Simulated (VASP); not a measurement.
# MnO (Fm-3m) in VASP: settings compared, part 2 of 3

VASP 6.6.1. The steps go on from the part before.

**4. Single point, PBE, collinear spin, ferromagnetic start**

Input file INCAR:

```
SYSTEM = MnO
PREC = Accurate
ENCUT = 520
EDIFF = 1E-6
ISMEAR = -1
SIGMA = 0.05
LREAL = .FALSE.
LASPH = .TRUE.
NELM = 150
ALGO = Normal
ISIF = 2
LWAVE = .FALSE.
LCHARG = .TRUE.
ISPIN = 2
MAGMOM = 1 0
LORBIT = 11
NUPDOWN = 1.0
LMAXMIX = 4
GGA = PE
LELF = .TRUE.
LVHAR = .TRUE.
NBANDS = 20
```

Input file KPOINTS:

```
regular mesh
0
G
  10 10 10
  0 0 0
```

Input file POSCAR:

```
MnO
1.0
    0.0000000000      2.2239077028      2.2239077028
    2.2239077028      0.0000000000      2.2239077028
    2.2239077028      2.2239077028      0.0000000000
Mn O
1 1
Direct
    0.0000000000      0.0000000000      0.0000000000
    0.5000000000      0.5000000000      0.5000000000
```

Potentials or basis: VASP PAW PBE potentials, release 64 (Mn_pv, O).

Run with:

```
cat potpaw_PBE.64/Mn_pv/POTCAR potpaw_PBE.64/O/POTCAR > POTCAR
mpirun -np 1 vasp_std > vasp.out
```

OUTCAR:

```text
SYSTEM = MnO
   PREC = Accurate
   ENCUT = 520
   EDIFF = 1E-6
   ISMEAR = -1
   LREAL = .FALSE.
   LASPH = .TRUE.
   NELM = 150
   ISIF = 2
   ISPIN = 2
   LORBIT = 11
   NUPDOWN = 1.0
   GGA = PE

 ion  position               nearest neighbor table
   1  0.000  0.000  0.000-   2 2.22   2 2.22   2 2.22   2 2.22   2 2.22   2 2.22
   2  0.500  0.500  0.500-   1 2.22   1 2.22   1 2.22   1 2.22   1 2.22   1 2.22

  LATTYP: Found a face centered cubic cell.
 ALAT       =     4.4478154056

  Lattice vectors:

 A1 = (   0.0000000000,   2.2239077028,   2.2239077028)
 A2 = (   2.2239077028,   0.0000000000,   2.2239077028)
 A3 = (   2.2239077028,   2.2239077028,   0.0000000000)

Analysis of symmetry for initial positions (statically):
=====================================================================
 Subroutine PRICEL returns:
 Original cell was already a primitive cell.

 Routine SETGRP: Setting up the symmetry group for a
 face centered cubic supercell.

 Subroutine GETGRP returns: Found 48 space group operations
 (whereof 48 operations were pure point group operations)
 out of a pool of 48 trial point group operations.

The static configuration has the point symmetry O_h .

Analysis of symmetry for dynamics (positions and initial velocities):
=====================================================================
 Subroutine PRICEL returns:
 Original cell was already a primitive cell.

 Routine SETGRP: Setting up the symmetry group for a
 face centered cubic supercell.

 Subroutine GETGRP returns: Found 48 space group operations
 (whereof 48 operations were pure point group operations)
 out of a pool of 48 trial point group operations.

The dynamic configuration has the point symmetry O_h .

Analysis of structural, dynamic, and magnetic symmetry:
=====================================================================
 Subroutine PRICEL returns:
 Original cell was already a primitive cell.

 Routine SETGRP: Setting up the symmetry group for a
 face centered cubic supercell.

 Subroutine GETGRP returns: Found 48 space group operations
 (whereof 48 operations were pure point group operations)
 out of a pool of 48 trial point group operations.

The overall configuration has the point symmetry O_h .

 Subroutine INISYM returns: Found 48 space group operations
 (whereof 48 operations are pure point group operations),
 and found     1 'primitive' translations

----------------------------------------------------------------------------------------

                                     Primitive cell

  volume of cell :      21.9979

  direct lattice vectors                    reciprocal lattice vectors
     0.000000000  2.223907703  2.223907703    -0.224829474  0.224829474  0.224829474
     2.223907703  0.000000000  2.223907703     0.224829474 -0.224829474  0.224829474
     2.223907703  2.223907703  0.000000000     0.224829474  0.224829474 -0.224829474

  length of vectors
     3.145080435  3.145080435  3.145080435     0.389416073  0.389416073  0.389416073

  position of ions in fractional coordinates (direct lattice)
     0.000000000  0.000000000  0.000000000
     0.500000000  0.500000000  0.500000000

  ion indices of the primitive-cell ions
[... 65 lines left out ...]
 SYSTEM =  MnO
   PREC   = accura    normal or accurate (medium, high low for compatibility)
   ISTART =      0    job   : 0-new  1-cont  2-samecut
   ICHARG =      2    charge: 1-file 2-atom 10-const
   ISPIN  =      2    spin polarized calculation?
   LNONCOLLINEAR =      F non collinear calculations
   LSORBIT =      F    spin-orbit coupling
   LASPH  =      T    aspherical Exc in radial PAW
   ENCUT  =  520.0 eV  38.22 Ry    6.18 a.u.   5.85  5.85  5.85*2*pi/ulx,y,z
   NELM   =    150;   NELMIN=  2; NELMDL= -5     # of ELM steps
   EDIFF  = 0.1E-05   stopping-criterion for ELM
   LREAL  =      F    real-space projection
   EDIFFG = 0.1E-04   stopping-criterion for IOM
   NSW    =      0    number of steps for IOM
   IBRION =     -1    ionic relax: 0-MD 1-quasi-New 2-CG
   NFREE  =      0    steps in history (QN), initial steepest desc. (CG)
   ISIF   =      2    stress and relaxation
   ISYM   =      2    0-nonsym 1-usesym 2-fastsym
   POTIM  = 0.5000    time-step for ionic-motion
   TEBEG  =    0.0;   TEEND  =   0.0 temperature during run
   PSTRESS=    0.0 pullay stress
   NELECT =      19.0000    total number of electrons
   NUPDOWN=       1.0000    fix difference up-down
   EMIN   =  10.00;   EMAX   =-10.00  energy-range for DOS
   EFERMI =   0.00;   METHOD = LEGACY
   ISMEAR =    -1;   SIGMA  =   0.05  broadening in eV -4-tet -1-fermi 0-gaus
   EFERMI_NEDOS =   21; number of points for ismear=-14 and -15
   IALGO  =     38    algorithm
   IMIX   =      4    mixing-type and parameters
     AMIX     =   0.40;   BMIX     =  1.00
     AMIX_MAG =   1.60;   BMIX_MAG =  1.00
  volume/ion in A,a.u.               =      11.00        74.22
  Fermi-wavevector in a.u.,A,eV,Ry     =   1.559071  2.946217 33.071721  2.430703
  Thomas-Fermi vector in A             =   2.662483
   LORBIT       =     11    0 simple, 1 ext, 2 COOP (PROOUT), +10 PAW based schemes
   GGA     = PE    functional components
   LHFCALC =     F    Hartree Fock is set to
   AEXX    =    0.0000 exact exchange contribution
   IVDW    =     0    specifies the selected vdW correction
   LEPSILON=     F    determine dielectric tensor
   LRPA    =     F    only Hartree local field effects (RPA)
 spin polarized calculation
  energy-cutoff  :      520.00
  volume of cell :       22.00
 maximum number of plane-waves:       609
   NGX = 11   NGY = 11   NGZ = 11

 number of electron      18.9999991 magnetization       0.9999999

 Free energy of the ion-electron system (eV)
  ---------------------------------------------------
  ext. energy  EPLUGINS =         0.00000000
  ---------------------------------------------------
  free energy    TOTEN  =       -14.63636436 eV

  energy without entropy =      -14.61851835  energy(sigma->0) =      -14.62744135

 E-fermi :   7.4487     XC(G=0): -11.9837

 val. band max:        7.3969926502   @ k =  -0.3000   0.4000   0.2000
 cond. band min:       6.8022178188   @ k =   0.0000   0.0000   0.0000
 fundamental gap:     -0.5947748314
 Fermi energy:         6.7030893481

 spin component 1

 k-point     1 :       0.0000    0.0000    0.0000
  band No.  band energies     occupation
      1     -41.4225      1.00000
      2     -41.4223      1.00000
      3     -41.4222      1.00000
      4     -13.0832      1.00000
      5       3.3593      1.00000
      6       3.3593      1.00000
[... 541 lines left out ...]
     19      32.5843      0.00000
     20      34.3458      0.00000

 [... further k-points ...]

 spin component 2

 k-point     1 :       0.0000    0.0000    0.0000
  band No.  band energies     occupation
      1     -40.4900      1.00000
      2     -40.4900      1.00000
      3     -40.4900      1.00000
      4     -13.0140      1.00000
      5       3.4187      1.00000
      6       3.4187      1.00000
[... 541 lines left out ...]
     19      32.4372      0.00000
     20      34.4710      0.00000

 [... further k-points ...]

------------------------ aborting loop because EDIFF is reached ----------------------------------------

  FORCE on cell =-STRESS in cart. coord.  units (eV):
  Direction    XX          YY          ZZ          XY          YZ          ZX
  --------------------------------------------------------------------------------------
  -------------------------------------------------------------------------------------
  Total       -3.4283727     -3.4283727     -3.4283727      0.0000000      0.0000000      0.0000000
  in kB     -249.6998800   -249.6998800   -249.6998800      0.0000000      0.0000000      0.0000000
  external PRESSURE =    -249.6998800 kB  Pullay stress =       0.0000000 kB

 VOLUME and BASIS-vectors are now :
 -----------------------------------------------------------------------------
  energy-cutoff  :      520.00
  volume of cell :       22.00
      direct lattice vectors                 reciprocal lattice vectors
     0.000000000  2.223907703  2.223907703    -0.224829474  0.224829474  0.224829474
     2.223907703  0.000000000  2.223907703     0.224829474 -0.224829474  0.224829474
     2.223907703  2.223907703  0.000000000     0.224829474  0.224829474 -0.224829474

 POSITION                                       TOTAL-FORCE (eV/Angst)
 -----------------------------------------------------------------------------------
      0.00000      0.00000      0.00000         0.000000     -0.000000     -0.000000
      2.22391      2.22391      2.22391        -0.000000      0.000000      0.000000
 -----------------------------------------------------------------------------------
    total drift:                                0.000000     -0.000000     -0.000000

  FREE ENERGIE OF THE ION-ELECTRON SYSTEM (eV)
  ---------------------------------------------------
  free  energy   TOTEN  =       -14.6363643630 eV

  energy  without entropy=      -14.6185183452  energy(sigma->0) =      -14.62744135

 total charge

# of ion       s       p       d       tot
------------------------------------------
    1        0.186   6.154   5.054  11.394
    2        1.562   3.351   0.000   4.913
--------------------------------------------------
tot          1.748   9.505   5.054  16.307

 magnetization (x)

# of ion       s       p       d       tot
------------------------------------------
    1       -0.004  -0.004   0.953   0.945
    2       -0.019   0.072   0.000   0.053
--------------------------------------------------
tot         -0.023   0.068   0.953   0.998
```

OSZICAR:

```text
N       E                     dE             d eps       ncg     rms          rms(c)
DAV:   1     0.170119916297E+03    0.17012E+03   -0.10676E+04  3784   0.115E+03
DAV:   2    -0.896554968188E+01   -0.17909E+03   -0.16857E+03  3880   0.328E+02
DAV:   3    -0.172610999752E+02   -0.82956E+01   -0.81612E+01  4260   0.751E+01
DAV:   4    -0.173250471179E+02   -0.63947E-01   -0.63917E-01  4284   0.684E+00
[... 10 lines left out ...]
DAV:  15    -0.146363571869E+02    0.67294E-05   -0.23181E-05  4232   0.407E-02    0.151E-02
DAV:  16    -0.146363641123E+02   -0.69254E-05   -0.11667E-05  3976   0.313E-02    0.456E-03
DAV:  17    -0.146363630840E+02    0.10283E-05   -0.36488E-06  3688   0.156E-02    0.859E-03
DAV:  18    -0.146363643131E+02   -0.12291E-05   -0.36729E-06  3256   0.181E-02    0.150E-03
DAV:  19    -0.146363643630E+02   -0.49929E-07   -0.20538E-07  1924   0.399E-03
   1 F= -.14636364E+02 E0= -.14627441E+02  d E =-.178460E-01  mag=     1.0000
```

stdout:

```text
POSCAR found type information on POSCAR MnO
 POSCAR found :  2 types and       2 ions
 scaLAPACK will be used
 LDA part: xc-table for (Slater+PW92), standard interpolation
 POSCAR, INCAR and KPOINTS ok, starting setup
 FFT: planning ... GRIDC
 FFT: planning ... GRID_SOFT
 FFT: planning ... GRID
 WAVECAR not read
 entering main loop
```

It took 33 s on 1 thread of AMD EPYC 9R45 (Zen 5), shared host; peak memory 0.13 GiB.

What came out:

| Quantity | Value |
| --- | --- |
| Free energy | -14.6364 eV |
| Pressure | -25.0 GPa |
| Net moment | 1.00 μB per cell |
| Site moments | Mn +0.94; O +0.05 μB |
| Valence electrons inside the program's atomic spheres | Mn 11.39; O 4.91 |

Caveat: the total moment is fixed, so each spin has its own Fermi level; a cell with one magnetic atom can't hold antiferromagnetic order, which such compounds often take.

**5. Single point, PBE, collinear spin, ferromagnetic start**

Input file INCAR:

```
ALGO     = Normal         # electronic algorithm
EDIFF    = 1E-6           # SCF threshold, eV
ENCUT    = 520            # plane-wave cutoff, eV
GGA      = PE             # functional
ISIF     = 2              # what is computed and relaxed
ISMEAR   = -1             # smearing method
ISPIN    = 2              # spin polarisation
LASPH    = T              # aspherical terms in the spheres
LCHARG   = T              # write CHGCAR
LELF     = T              # ELF
LMAXMIX  = 4              # l up to which the mixer works
LORBIT   = 11             # projections on sites
LREAL    = F              # projectors in reciprocal space
LVHAR    = T            
LWAVE    = F              # write WAVECAR
MAGMOM   = 2 0            # initial moments
NBANDS   = 20             # bands
NELM     = 150            # most SCF steps
NUPDOWN  = 2.0            # fixed moment
PREC     = Accurate       # precision mode
SIGMA    = 0.05           # smearing width, eV
```

Input file KPOINTS:

```
k-points
0
Gamma
  10 10 10
```

POSCAR is that of step 4.

Run with:

```
cat potpaw_PBE.64/Mn_pv/POTCAR potpaw_PBE.64/O/POTCAR > POTCAR
mpirun -np 1 vasp_std > vasp.out
```

Run time: 28 s. Hardware: 1 thread of AMD EPYC 9R45 (Zen 5), shared host; peak memory 0.13 GiB.

It converged, with:

* Free energy: -14.9674 eV
* Pressure: -29.4 GPa
* Net moment: 2.00 μB per cell
* Site moments: Mn +1.99; O -0.02 μB
* Valence electrons inside the program's atomic spheres: Mn 11.40; O 4.91

Caveat: the total moment is fixed, so each spin has its own Fermi level; a cell with one magnetic atom can't hold antiferromagnetic order, which such compounds often take.

(Continued in part 3 of 3.)
